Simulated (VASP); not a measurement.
Input of a VASP 6.6.1 run:

File INCAR:

```
SYSTEM = ZrO2
ALGO = Normal ; EDIFF = 1E-6
ENCUT = 600 ; GGA_COMPAT = .False.
ISIF = 2 ; ISMEAR = 0
LASPH = .True. ; LCHARG = .True.
LELF = .True. ; LREAL = .False.
LVHAR = .True. ; LWAVE = .False.
NBANDS = 60 ; NELM = 120
PREC = Accurate ; SIGMA = 0.1
```

File KPOINTS:

```
k-points
0
Gamma
  4 4 4
  0 0 0
```

File POSCAR:

```
ZrO2
1.0
    5.2834025400      0.0000000000      0.0000000000
    0.0000000000      5.0746664800      0.0000000000
    0.0000000000      0.0000000000      5.1011080300
Zr O
4 8
Direct
    0.0302740600      0.7335374500      0.7490553700
    0.5302740600      0.2664625500      0.7490553700
    0.9697259400      0.2664625500      0.2490553700
    0.4697259400      0.7335374500      0.2490553700
    0.2298769000      0.4632981100      0.5008350400
    0.3650308500      0.9326396500      0.6061105800
    0.8650308500      0.0673603500      0.6061105800
    0.7298769000      0.5367018900      0.5008350400
    0.1349691500      0.9326396500      0.1061105800
    0.7701231000      0.5367018900      0.0008350400
    0.6349691500      0.0673603500      0.1061105800
    0.2701231000      0.4632981100      0.0008350400
```

Potentials or basis: VASP PAW LDA potentials, release 64 (Zr_sv, O).

Launch:

```sh
$ cat potpaw_LDA.64/Zr_sv/POTCAR potpaw_LDA.64/O/POTCAR > POTCAR
$ mpirun -np 1 vasp_std > vasp.out
```

Problem. Predict the largest force.

Solution. 0.091 eV/Å.

Problem. Estimate the pressure.

Solution. -8.3 GPa.

Problem. Estimate the band gap on the k mesh.

Solution. 3.77 eV (least direct gap 3.90 eV).

Forces in eV/Å, atoms in the order of the input:
```
Zr   0.085 -0.027 -0.016
Zr   0.085  0.027 -0.016
Zr  -0.085  0.027 -0.016
Zr  -0.085 -0.027 -0.016
O   -0.019  0.078  0.040
O   -0.019 -0.011 -0.023
O   -0.019  0.011 -0.023
O   -0.019 -0.078  0.040
O    0.019 -0.011 -0.023
O    0.019 -0.078  0.040
O    0.019  0.011 -0.023
O    0.019  0.078  0.040
```

Caveat: the cell stands under tension. A k mesh can miss the band edges.

Time and hardware: the LDA single point behind this (12 atoms in its input) needed 2.9 min of wall time on one MPI rank of virtual AMD Turin. The host was shared, so the time is rough.
